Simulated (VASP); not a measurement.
# SrBrCl in VASP: single point with PBE+D3(BJ)

Aim: the single point of SrBrCl with PBE+D3(BJ).

All numbers are computed with VASP 6.6.1; they aren't measurements. Logs are shortened: lines on timing, memory, paths and dates and some standing lists are left out, and cuts for length are marked.

## 1. The cell of the first run

The cell holds a slab with vacuum, 6 atoms: a = 4.240 Å, b = 4.240 Å, c = 24.431 Å, α = 90.00°, β = 90.00°, γ = 120.00°.

## 2. Single point, PBE+D3(BJ) (layers slid over each other)

INCAR

```
PREC = Accurate ; ENCUT = 400
EDIFF = 1E-6 ; ISMEAR = 0
SIGMA = 0.05 ; LREAL = F
LASPH = T ; NELM = 120
ALGO = Normal ; ISIF = 2
LWAVE = F ; LCHARG = F
LDIPOL = T ; IDIPOL = 3
DIPOL = 0.5 0.5 0.396 ; GGA = PE
IVDW = 12 ; NBANDS = 33
GGA_COMPAT = F ; NELMDL = -8
```

KPOINTS

```
Automatic mesh
0
Gamma
  9 9 1
```

POSCAR

```
SrBrCl
1.0
    4.2396163994      0.0000000000      0.0000000000
   -2.1198081997      3.6716155041      0.0000000000
    0.0000000000      0.0000000000     24.4307857588
Sr Cl Br
2 2 2
Direct
    0.0000000000      0.0000000000      0.2599750270
    0.0000000000      0.8888888889      0.5316812852
    0.3333333333      0.6666666667      0.3260391605
    0.3333333333      1.5555555556      0.4656171517
    0.3333333333      0.6666666667      0.1841938300
    0.3333333333      1.5555555556      0.6074624822
```

Potentials or basis: VASP PAW PBE potentials, release 64 (Sr_sv, Cl, Br).

The run is started by

```
$ cat potpaw_PBE.64/Sr_sv/POTCAR potpaw_PBE.64/Cl/POTCAR potpaw_PBE.64/Br/POTCAR > POTCAR
$ mpirun -np 1 vasp_std > vasp.out
```

OUTCAR:

```text
PREC = Accurate
   ENCUT = 400
   EDIFF = 1E-6
   ISMEAR = 0
   LREAL = F
   LASPH = T
   NELM = 120
   ISIF = 2
   GGA = PE
   IVDW = 12
   NELMDL = -8
 IVDW          = 12

 ion  position               nearest neighbor table
   1  0.000  0.000  0.260-   3 2.93   3 2.93   3 2.93   5 3.07   5 3.07   5 3.07
   2  0.000  0.889  0.532-   4 2.93   4 2.93   4 2.93   6 3.07   6 3.07   6 3.07
   3  0.333  0.667  0.326-   1 2.93   1 2.93   1 2.93
   4  0.333  0.556  0.466-   2 2.93   2 2.93   2 2.93
   5  0.333  0.667  0.184-   1 3.07   1 3.07   1 3.07
   6  0.333  0.556  0.607-   2 3.07   2 3.07   2 3.07

  LATTYP: Found a hexagonal cell.
 ALAT       =     4.2396163994
 C/A-ratio  =     5.7624991172

  Lattice vectors:

 A1 = (   4.2396163994,   0.0000000000,   0.0000000000)
 A2 = (  -2.1198081997,   3.6716155041,   0.0000000000)
 A3 = (   0.0000000000,   0.0000000000,  24.4307857588)

Analysis of symmetry for initial positions (statically):
=====================================================================
 Subroutine PRICEL returns:
 Original cell was already a primitive cell.

 Routine SETGRP: Setting up the symmetry group for a
 hexagonal supercell.

 Subroutine GETGRP returns: Found  2 space group operations
 (whereof  1 operations were pure point group operations)
 out of a pool of 24 trial point group operations.

The static configuration has the point symmetry C_1 .
 The point group associated with its full space group is C_2 .

Analysis of symmetry for dynamics (positions and initial velocities):
=====================================================================
 Subroutine PRICEL returns:
 Original cell was already a primitive cell.

 Routine SETGRP: Setting up the symmetry group for a
 hexagonal supercell.

 Subroutine GETGRP returns: Found  2 space group operations
 (whereof  1 operations were pure point group operations)
 out of a pool of 24 trial point group operations.

The dynamic configuration has the point symmetry C_1 .
 The point group associated with its full space group is C_2 .

 Subroutine INISYM returns: Found  2 space group operations
 (whereof  1 operations are pure point group operations),
 and found     1 'primitive' translations

----------------------------------------------------------------------------------------

                                     Primitive cell

  volume of cell :     380.2955

  direct lattice vectors                    reciprocal lattice vectors
     4.239616399  0.000000000  0.000000000     0.235870396  0.136179837  0.000000000
    -2.119808200  3.671615504  0.000000000     0.000000000  0.272359674  0.000000000
     0.000000000  0.000000000 24.430785759     0.000000000  0.000000000  0.040931962

  length of vectors
     4.239616399  4.239616399 24.430785759     0.272359674  0.272359674  0.040931962

  position of ions in fractional coordinates (direct lattice)
     0.000000000  0.000000000  0.259975027
     0.000000000  0.888888889  0.531681285
     0.333333333  0.666666667  0.326039161
     0.333333333  0.555555556  0.465617152
     0.333333333  0.666666667  0.184193830
     0.333333333  0.555555556  0.607462482

  ion indices of the primitive-cell ions
   primitive index   ion index
                 1           1
                 2           2
                 3           3
                 4           4
                 5           5
                 6           6

----------------------------------------------------------------------------------------

 KPOINTS: Automatic mesh

Automatic generation of k-mesh.
 Grid dimensions read from file:
 generate k-points for:    9    9    1

 Generating k-lattice:

  Cartesian coordinates                     Fractional coordinates (reciprocal lattice)
     0.026207822  0.015131093  0.000000000     0.111111111  0.000000000  0.000000000
     0.000000000  0.030262186  0.000000000     0.000000000  0.111111111  0.000000000
     0.000000000  0.000000000  0.040931962     0.000000000  0.000000000  1.000000000

  Length of vectors
     0.030262186  0.030262186  0.040931962

  Shift w.r.t. Gamma in fractional coordinates (k-lattice)
     0.000000000  0.000000000  0.000000000

 Subroutine IBZKPT returns following result:
 ===========================================

 Found     25 irreducible k-points:

 Following reciprocal coordinates:
            Coordinates               Weight
  0.000000  0.000000  0.000000      1.000000
  0.111111 -0.000000  0.000000      2.000000
  0.000000  0.111111  0.000000      4.000000
  0.222222  0.000000  0.000000      2.000000
  0.000000  0.222222  0.000000      4.000000
  0.333333  0.000000  0.000000      2.000000
[... 16 lines left out ...]
 -0.222222 -0.444444  0.000000      4.000000
  0.444444  0.333333  0.000000      4.000000
   k-points           NKPTS =     25   k-points in BZ     NKDIM =     25   number of bands    NBANDS=     33
   number of dos      NEDOS =    301   number of ions     NIONS =      6
   total plane-waves  NPLWV = 125440
   dimension x,y,z NGX =    28 NGY =   28 NGZ =  160
   dimension x,y,z NGXF=    56 NGYF=   56 NGZF=  320
   ions per type =               2   2   2
   NGX,Y,Z   is equivalent  to a cutoff of  10.98, 10.98, 10.89 a.u.
   NGXF,Y,Z  is equivalent  to a cutoff of  21.96, 21.96, 21.78 a.u.
 SYSTEM =  unknown system
   PREC   = accura    normal or accurate (medium, high low for compatibility)
   ISTART =      0    job   : 0-new  1-cont  2-samecut
   ICHARG =      2    charge: 1-file 2-atom 10-const
   ISPIN  =      1    spin polarized calculation?
   LNONCOLLINEAR =      F non collinear calculations
   LSORBIT =      F    spin-orbit coupling
   LASPH  =      T    aspherical Exc in radial PAW
   ENCUT  =  400.0 eV  29.40 Ry    5.42 a.u.   6.91  6.91 39.84*2*pi/ulx,y,z
   NELM   =    120;   NELMIN=  2; NELMDL= -8     # of ELM steps
   EDIFF  = 0.1E-05   stopping-criterion for ELM
   LREAL  =      F    real-space projection
   EDIFFG = 0.1E-04   stopping-criterion for IOM
   NSW    =      0    number of steps for IOM
   IBRION =     -1    ionic relax: 0-MD 1-quasi-New 2-CG
   NFREE  =      0    steps in history (QN), initial steepest desc. (CG)
   ISIF   =      2    stress and relaxation
   ISYM   =      2    0-nonsym 1-usesym 2-fastsym
   POTIM  = 0.5000    time-step for ionic-motion
   TEBEG  =    0.0;   TEEND  =   0.0 temperature during run
   PSTRESS=    0.0 pullay stress
   NELECT =      48.0000    total number of electrons
   NUPDOWN=      -1.0000    fix difference up-down
   EMIN   =  10.00;   EMAX   =-10.00  energy-range for DOS
   EFERMI =   0.00;   METHOD = LEGACY
   ISMEAR =     0;   SIGMA  =   0.05  broadening in eV -4-tet -1-fermi 0-gaus
   EFERMI_NEDOS =   21; number of points for ismear=-14 and -15
   IALGO  =     38    algorithm
   IMIX   =      4    mixing-type and parameters
     AMIX     =   0.40;   BMIX     =  1.00
     AMIX_MAG =   1.60;   BMIX_MAG =  1.00
  volume/ion in A,a.u.               =      63.38       427.73
  Fermi-wavevector in a.u.,A,eV,Ry     =   0.821199  1.551840  9.175321  0.674367
  Thomas-Fermi vector in A             =   1.932315
   LORBIT       =      0    0 simple, 1 ext, 2 COOP (PROOUT), +10 PAW based schemes
   GGA     = PE    functional components
   LHFCALC =     F    Hartree Fock is set to
   AEXX    =    0.0000 exact exchange contribution
   IVDW    =    12    specifies the selected vdW correction
   LEPSILON=     F    determine dielectric tensor
   LRPA    =     F    only Hartree local field effects (RPA)
 non-spin polarized calculation
 Gauss-broadening in eV      SIGMA  =   0.05
  energy-cutoff  :      400.00
  volume of cell :      380.30
 maximum number of plane-waves:      6928
   NGX = 13   NGY = 13   NGZ = 79

 dipolmoment           0.000000      0.000000      0.000140 electrons x Angstroem

 number of electron      48.0000001 magnetization

 dipolmoment           0.000000      0.000000     -0.000001 electrons x Angstroem

 Free energy of the ion-electron system (eV)
  ---------------------------------------------------
  ext. energy  EPLUGINS =         0.00000000
  ---------------------------------------------------
  free energy    TOTEN  =       -23.07096941 eV

  energy without entropy =      -23.07096941  energy(sigma->0) =      -23.07096941

 E-fermi :  -3.7121     XC(G=0):  -4.5263

 val. band max:       -3.9498467524   @ k =   0.1111   0.1111   0.0000
 cond. band min:       0.4850707600   @ k =   0.0000   0.0000   0.0000
 fundamental gap:      4.4349175124
 Fermi energy:        -3.7120761510

 k-point     1 :       0.0000    0.0000    0.0000
  band No.  band energies     occupation
      1     -37.2644      2.00000
      2     -37.2644      2.00000
      3     -19.4428      2.00000
      4     -19.4382      2.00000
      5     -19.2437      2.00000
      6     -19.2437      2.00000
[... 25 lines left out ...]
     32       2.4283      0.00000
     33       2.6223      0.00000

 k-point     2 :       0.1111   -0.0000    0.0000
  band No.  band energies     occupation
      1     -37.2629      2.00000
      2     -37.2629      2.00000
      3     -19.4243      2.00000
      4     -19.4198      2.00000
      5     -19.2907      2.00000
      6     -19.2905      2.00000
[... 25 lines left out ...]
     32       2.5447      0.00000
     33       2.5716      0.00000
[... 754 lines left out ...]
     32       3.8225      0.00000
     33       3.8570      0.00000

 k-point    24 :       0.4444    0.3333    0.0000
  band No.  band energies     occupation
      1     -37.2507      2.00000
      2     -37.2507      2.00000
      3     -19.5888      2.00000
      4     -19.5857      2.00000
      5     -19.3493      2.00000
      6     -19.3489      2.00000
[... 25 lines left out ...]
     32       3.8219      0.00000
     33       3.8593      0.00000

 [... further k-points ...]

------------------------ aborting loop because EDIFF is reached ----------------------------------------

 vacuum level on the upper side and lower side of the slab       (xc-potential included)        -0.112        -0.112

 Edisp (eV)   -1.01104

 E8    (eV) :    -0.4578

  FORCE on cell =-STRESS in cart. coord.  units (eV):
  Direction    XX          YY          ZZ          XY          YZ          ZX
  --------------------------------------------------------------------------------------
  -------------------------------------------------------------------------------------
  Total      -0.08067    -0.07267     0.32193    -0.00693    -0.07705     0.04449
  in kB      -0.33986    -0.30615     1.35629    -0.02919    -0.32463     0.18743
  external pressure =        0.24 kB  Pullay stress =        0.00 kB

 VOLUME and BASIS-vectors are now :
 -----------------------------------------------------------------------------
  energy-cutoff  :      400.00
  volume of cell :      380.30
      direct lattice vectors                 reciprocal lattice vectors
     4.239616399  0.000000000  0.000000000     0.235870396  0.136179837  0.000000000
    -2.119808200  3.671615504  0.000000000     0.000000000  0.272359674  0.000000000
     0.000000000  0.000000000 24.430785759     0.000000000  0.000000000  0.040931962

 POSITION                                       TOTAL-FORCE (eV/Angst)
 -----------------------------------------------------------------------------------
      0.00000      0.00000      6.35139         0.000089      0.000158      0.008416
     -1.88427      3.26366     12.98939         0.000181     -0.000002     -0.008416
     -0.00000      2.44774      7.96539        -0.014105      0.024126     -0.078245
      0.23553      2.03979     11.37539         0.013841     -0.024279      0.078245
     -0.00000      2.44774      4.50000         0.000348     -0.000610     -0.020015
      0.23553      2.03979     14.84079        -0.000354      0.000606      0.020015
 -----------------------------------------------------------------------------------
    total drift:                               -0.000019      0.000003      0.000067

  FREE ENERGIE OF THE ION-ELECTRON SYSTEM (eV)
  ---------------------------------------------------
  free  energy   TOTEN  =       -24.0820061206 eV

  energy  without entropy=      -24.0820061206  energy(sigma->0) =      -24.08200612

 vacuum level on the upper side and lower side of the slab         3.729         3.729
```

It took 13 min on 1 thread of Intel Xeon 8259CL, shared host; peak memory 0.47 GiB.

What came out:

```yaml
Free_energy: -24.0820 eV
Largest_force: 0.083 eV/Å
Band_gap_on_the_k_mesh: 4.43 eV (least direct gap 4.45 eV)
Dispersion_energy_per_atom: -0.169 eV
```

Forces on the atoms (eV/Å):
```
Sr   0.000  0.000  0.008
Sr   0.000  0.000 -0.008
Cl  -0.014  0.024 -0.078
Cl   0.014 -0.024  0.078
Br   0.000 -0.001 -0.020
Br   0.000  0.001  0.020
```

Caveat: the cell differs from its parent crystal (layers slid over each other).
